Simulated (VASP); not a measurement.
# SbI (Pm-3m) in VASP: notebook, part 3 of 3

VASP 6.6.1.

## Step 5: Relaxation of cell and atoms, PBE

The input, INCAR:

```
SYSTEM = SbI
PREC = Accurate
ENCUT = 500
EDIFF = 1E-7
ISMEAR = 0
SIGMA = 0.1
LREAL = .FALSE.
LASPH = .TRUE.
NELM = 120
ALGO = Normal
ISIF = 3
LWAVE = .FALSE.
LCHARG = .FALSE.
GGA = PE
IBRION = 2
NSW = 90
EDIFFG = -0.04
GGA_COMPAT = .FALSE.
NELMIN = 4
```

The input, KPOINTS:

```
regular mesh
0
G
  4 4 4
  0 0 0
```

The input, POSCAR:

```
SbI
1.0
    4.2881671300      0.0000000000      0.0000000000
    0.0000000000      4.2881671300      0.0000000000
    0.0000000000      0.0000000000      4.2881671300
Sb I
1 1
Direct
    0.5000000000      0.5000000000      0.5000000000
    0.0000000000      0.0000000000      0.0000000000
```

Potentials or basis: VASP PAW PBE potentials, release 64 (Sb, I).

Command:

```
> cat potpaw_PBE.64/Sb/POTCAR potpaw_PBE.64/I/POTCAR > POTCAR
> mpirun -np 1 vasp_std > vasp.out
```

OUTCAR:

```text
SYSTEM = SbI
   PREC = Accurate
   ENCUT = 500
   EDIFF = 1E-7
   ISMEAR = 0
   LREAL = .FALSE.
   LASPH = .TRUE.
   NELM = 120
   ISIF = 3
   GGA = PE
   IBRION = 2
   NSW = 90
   EDIFFG = -0.04
   NELMIN = 4

 ion  position               nearest neighbor table
   1  0.500  0.500  0.500-
   2  0.000  0.000  0.000-

  LATTYP: Found a simple cubic cell.
 ALAT       =     4.2881671300

  Lattice vectors:

 A1 = (   4.2881671300,   0.0000000000,   0.0000000000)
 A2 = (   0.0000000000,   4.2881671300,   0.0000000000)
 A3 = (   0.0000000000,   0.0000000000,   4.2881671300)

Analysis of symmetry for initial positions (statically):
=====================================================================
 Subroutine PRICEL returns:
 Original cell was already a primitive cell.

 Routine SETGRP: Setting up the symmetry group for a
 simple cubic supercell.

 Subroutine GETGRP returns: Found 48 space group operations
 (whereof 48 operations were pure point group operations)
 out of a pool of 48 trial point group operations.

The static configuration has the point symmetry O_h .

Analysis of symmetry for dynamics (positions and initial velocities):
=====================================================================
 Subroutine PRICEL returns:
 Original cell was already a primitive cell.

 Routine SETGRP: Setting up the symmetry group for a
 simple cubic supercell.

 Subroutine GETGRP returns: Found 48 space group operations
 (whereof 48 operations were pure point group operations)
 out of a pool of 48 trial point group operations.

The dynamic configuration has the point symmetry O_h .

 Subroutine INISYM returns: Found 48 space group operations
 (whereof 48 operations are pure point group operations),
 and found     1 'primitive' translations

----------------------------------------------------------------------------------------

                                     Primitive cell

  volume of cell :      78.8524

  direct lattice vectors                    reciprocal lattice vectors
     4.288167130  0.000000000  0.000000000     0.233199866  0.000000000  0.000000000
     0.000000000  4.288167130  0.000000000     0.000000000  0.233199866  0.000000000
     0.000000000  0.000000000  4.288167130     0.000000000  0.000000000  0.233199866

  length of vectors
     4.288167130  4.288167130  4.288167130     0.233199866  0.233199866  0.233199866

  position of ions in fractional coordinates (direct lattice)
     0.500000000  0.500000000  0.500000000
     0.000000000  0.000000000  0.000000000

  ion indices of the primitive-cell ions
   primitive index   ion index
                 1           1
                 2           2

----------------------------------------------------------------------------------------

 KPOINTS: regular mesh

Automatic generation of k-mesh.
 Grid dimensions read from file:
 generate k-points for:    4    4    4

 Generating k-lattice:

  Cartesian coordinates                     Fractional coordinates (reciprocal lattice)
     0.058299966  0.000000000  0.000000000     0.250000000  0.000000000  0.000000000
     0.000000000  0.058299966  0.000000000     0.000000000  0.250000000  0.000000000
     0.000000000  0.000000000  0.058299966     0.000000000  0.000000000  0.250000000

  Length of vectors
     0.058299966  0.058299966  0.058299966

  Shift w.r.t. Gamma in fractional coordinates (k-lattice)
     0.000000000  0.000000000  0.000000000

 Subroutine IBZKPT returns following result:
 ===========================================

 Found     10 irreducible k-points:

 Following reciprocal coordinates:
            Coordinates               Weight
  0.000000  0.000000  0.000000      1.000000
  0.250000  0.000000  0.000000      6.000000
  0.500000  0.000000  0.000000      3.000000
  0.250000  0.250000  0.000000     12.000000
  0.500000  0.250000  0.000000     12.000000
  0.500000  0.500000  0.000000      3.000000
  0.250000  0.250000  0.250000      8.000000
  0.500000  0.250000  0.250000     12.000000
  0.500000  0.500000  0.250000      6.000000
  0.500000  0.500000  0.500000      1.000000
   k-points           NKPTS =     10   k-points in BZ     NKDIM =     10   number of bands    NBANDS=     10
   number of dos      NEDOS =    301   number of ions     NIONS =      2
   total plane-waves  NPLWV =  32768
   dimension x,y,z NGX =    32 NGY =   32 NGZ =   32
   dimension x,y,z NGXF=    64 NGYF=   64 NGZF=   64
   ions per type =               1   1
   NGX,Y,Z   is equivalent  to a cutoff of  12.41, 12.41, 12.41 a.u.
   NGXF,Y,Z  is equivalent  to a cutoff of  24.81, 24.81, 24.81 a.u.
 SYSTEM =  SbI
   PREC   = accura    normal or accurate (medium, high low for compatibility)
   ISTART =      0    job   : 0-new  1-cont  2-samecut
   ICHARG =      2    charge: 1-file 2-atom 10-const
   ISPIN  =      1    spin polarized calculation?
   LNONCOLLINEAR =      F non collinear calculations
   LSORBIT =      F    spin-orbit coupling
   LASPH  =      T    aspherical Exc in radial PAW
   ENCUT  =  500.0 eV  36.75 Ry    6.06 a.u.   7.82  7.82  7.82*2*pi/ulx,y,z
   NELM   =    120;   NELMIN=  4; NELMDL= -5     # of ELM steps
   EDIFF  = 0.1E-06   stopping-criterion for ELM
   LREAL  =      F    real-space projection
   EDIFFG = -.4E-01   stopping-criterion for IOM
   NSW    =     90    number of steps for IOM
   IBRION =      2    ionic relax: 0-MD 1-quasi-New 2-CG
   NFREE  =      1    steps in history (QN), initial steepest desc. (CG)
   ISIF   =      3    stress and relaxation
   ISYM   =      2    0-nonsym 1-usesym 2-fastsym
   POTIM  = 0.5000    time-step for ionic-motion
   TEBEG  =    0.0;   TEEND  =   0.0 temperature during run
   PSTRESS=    0.0 pullay stress
   NELECT =      12.0000    total number of electrons
   NUPDOWN=      -1.0000    fix difference up-down
   EMIN   =  10.00;   EMAX   =-10.00  energy-range for DOS
   EFERMI =   0.00;   METHOD = LEGACY
   ISMEAR =     0;   SIGMA  =   0.10  broadening in eV -4-tet -1-fermi 0-gaus
   EFERMI_NEDOS =   21; number of points for ismear=-14 and -15
   IALGO  =     38    algorithm
   IMIX   =      4    mixing-type and parameters
     AMIX     =   0.40;   BMIX     =  1.00
     AMIX_MAG =   1.60;   BMIX_MAG =  1.00
  volume/ion in A,a.u.               =      39.43       266.06
  Fermi-wavevector in a.u.,A,eV,Ry     =   0.874038  1.651692 10.394063  0.763942
  Thomas-Fermi vector in A             =   1.993513
   LORBIT       =      0    0 simple, 1 ext, 2 COOP (PROOUT), +10 PAW based schemes
   GGA     = PE    functional components
   LHFCALC =     F    Hartree Fock is set to
   AEXX    =    0.0000 exact exchange contribution
   IVDW    =     0    specifies the selected vdW correction
   LEPSILON=     F    determine dielectric tensor
   LRPA    =     F    only Hartree local field effects (RPA)
 conjugate gradient relaxation of ions
 non-spin polarized calculation
 Gauss-broadening in eV      SIGMA  =   0.10
  energy-cutoff  :      500.00
  volume of cell :       78.85
 maximum number of plane-waves:      2016
 NGX is ok and might be reduce to    32
   NGX = 15   NGY = 15   NGZ = 15

--------------------------------------- Ionic step        1  -------------------------------------------

 number of electron      12.0000002 magnetization

 Free energy of the ion-electron system (eV)
  ---------------------------------------------------
  ext. energy  EPLUGINS =         0.00000000
  ---------------------------------------------------
  free energy    TOTEN  =        -4.43099725 eV

  energy without entropy =       -4.41099709  energy(sigma->0) =       -4.42099717

 E-fermi :   4.4190     XC(G=0):  -8.6161

 val. band max:        4.3900178835   @ k =   0.5000   0.2500   0.0000
 cond. band min:       4.4997001428   @ k =   0.5000   0.2500   0.2500
 fundamental gap:      0.1096822592
 Fermi energy:         4.4190131700

 k-point     1 :       0.0000    0.0000    0.0000
  band No.  band energies     occupation
      1      -8.8365      2.00000
      2      -4.3639      2.00000
      3       1.6757      2.00000
      4       1.6757      2.00000
      5       1.6757      2.00000
      6       5.9042      0.00000
      7       5.9042      0.00000
      8       5.9042      0.00000
      9       8.0147      0.00000
     10       8.0147      0.00000
[... 220 lines left out ...]
  energy  without entropy=       -4.7466084619  energy(sigma->0) =       -4.76068259

--------------------------------------- Ionic step        4  -------------------------------------------

 number of electron      11.9999998 magnetization

 Free energy of the ion-electron system (eV)
  ---------------------------------------------------
  ext. energy  EPLUGINS =         0.00000000
  ---------------------------------------------------
  free energy    TOTEN  =        -4.77502934 eV

  energy without entropy =       -4.74803267  energy(sigma->0) =       -4.76153101

 E-fermi :   7.5932     XC(G=0):  -9.7428

 val. band max:        7.5551739122   @ k =   0.2500   0.2500   0.2500
 cond. band min:       7.6376651668   @ k =   0.5000   0.2500   0.0000
 fundamental gap:      0.0824912546
 Fermi energy:         7.5932125679

 k-point     1 :       0.0000    0.0000    0.0000
  band No.  band energies     occupation
      1      -7.2614      2.00000
      2      -1.2030      2.00000
      3       3.8548      2.00000
      4       3.8548      2.00000
      5       3.8548      2.00000
      6       9.9288      0.00000
      7       9.9288      0.00000
      8       9.9288      0.00000
      9      10.1500      0.00000
     10      10.1500      0.00000
[... 144 lines left out ...]
  FREE ENERGIE OF THE ION-ELECTRON SYSTEM (eV)
  ---------------------------------------------------
  free  energy   TOTEN  =        -4.7750293445 eV

  energy  without entropy=       -4.7480326742  energy(sigma->0) =       -4.76153101

 reached required accuracy - stopping structural energy minimisation
```

OSZICAR:

```text
N       E                     dE             d eps       ncg     rms          rms(c)
DAV:   1     0.432447286756E+02    0.43245E+02   -0.40988E+03   200   0.887E+02
DAV:   2    -0.229519934231E+01   -0.45540E+02   -0.44183E+02   312   0.122E+02
DAV:   3    -0.450235791714E+01   -0.22072E+01   -0.21962E+01   246   0.313E+01
[... 40 lines left out ...]
DAV:   4    -0.477505231253E+01    0.51013E-04   -0.49789E-05   224   0.431E-02    0.818E-02
DAV:   5    -0.477502990810E+01    0.22404E-04   -0.47229E-05   204   0.382E-02    0.232E-02
DAV:   6    -0.477502954683E+01    0.36127E-06   -0.19956E-06   232   0.987E-03    0.230E-03
DAV:   7    -0.477502939610E+01    0.15073E-06   -0.84003E-08   106   0.222E-03    0.151E-03
DAV:   8    -0.477502934449E+01    0.51606E-07   -0.84395E-09   106   0.859E-04
   4 F= -.47750293E+01 E0= -.47615310E+01  d E =-.344032E+00
```

Run time: 27 s. Hardware: 1 thread of Intel Xeon (Emerald Rapids), shared host; peak memory 0.18 GiB.

What came out:

| Property | Result |
| --- | --- |
| Free energy | -4.7750 eV |
| Relaxed volume | 30.41 Å³/atom |
| Relaxed cell | a = 3.933 Å, b = 3.933 Å, c = 3.933 Å, α = 90.00°, β = 90.00°, γ = 90.00° |
| Space group after relaxing (to 0.1 Å) | Pm-3m (No. 221) |
| Energy gained by relaxing | 172.0 meV/atom |
| Ionic steps | 4 |
| Pressure after relaxing | 0.1 GPa |
| Band gap on the k mesh | zero (bands 6 and 7 overlap by 5.20 eV) |

The path:
```tsv
step	energy change (eV)	largest force (eV/Å)	pressure (GPa)	volume (Å³)
1	0.0000	0.0000	-5.02	78.85
2	-0.3115	0.0000	-2.03	65.57
3	-0.3438	0.0000	-0.22	61.30
4	-0.3440	0.0000	0.05	60.82
```

Final structure:
```
CELL_PARAMETERS angstrom
3.93254 0.00000 0.00000
0.00000 3.93254 0.00000
0.00000 0.00000 3.93254
ATOMIC_POSITIONS crystal
Sb 0.50000 0.50000 0.50000
I 0.00000 0.00000 0.00000
```

Levels at points of the mesh, in eV from the Fermi level:
```tsv
k point	band 4	band 5	band 6	band 7	band 8	band 9
(0.00, 0.00, 0.00)	-3.74	-3.74	2.34	2.34	2.34	2.56
(0.50, 0.00, 0.00)	-2.60	-2.60	-2.08	0.07	0.07	4.50
(0.50, 0.50, 0.00)	-6.26	-2.20	0.94	1.24	1.24	4.40
(0.50, 0.50, 0.50)	-4.65	-4.65	-2.87	-2.87	-2.87	10.85
```

Caveat: the k points lie up to 0.40 Å⁻¹ apart in the final cell, too coarse for converged energies and pressures of a metal; the volume moved by over 15 % at a fixed basis, so the end points are rough; spin-orbit coupling is left out, which moves the levels of the heavy elements.

## Step 6: The runs side by side

```csv
task,cell,k mesh,smearing,gap on the mesh (eV),pressure (GPa)
single point,"a = 4.288 Å, 2 atoms",4 × 4 × 4,gaussian 0.1 eV,none,-5.0
single point,"a = 3.941 Å, 2 atoms",4 × 4 × 4,gaussian 0.1 eV,none,-0.2
single point,"a = 3.957 Å, 2 atoms",14 × 14 × 14,tetrahedron,none,-0.1
relaxation of cell and atoms,"relaxed from a = 4.288 Å, 2 atoms",4 × 4 × 4,gaussian 0.1 eV,none,0.1
```

Alike in all rows: level PBE; potentials or basis VASP PAW PBE potentials, release 64 (Sb, I); no spin polarisation; cutoff (eV) 500.

Caveats: some runs use coarse meshes; spin-orbit coupling is left out, which moves the levels of the heavy elements; tetrahedron occupations give inexact forces and stress in metals (at least some runs); the volume moved by over 15 % at a fixed basis, so the end points are rough (at least some runs).

Absolute energies hang on the potentials; compare differences alone.

The gap in the log of VASP goes by the Fermi energy; the results here count the filled bands.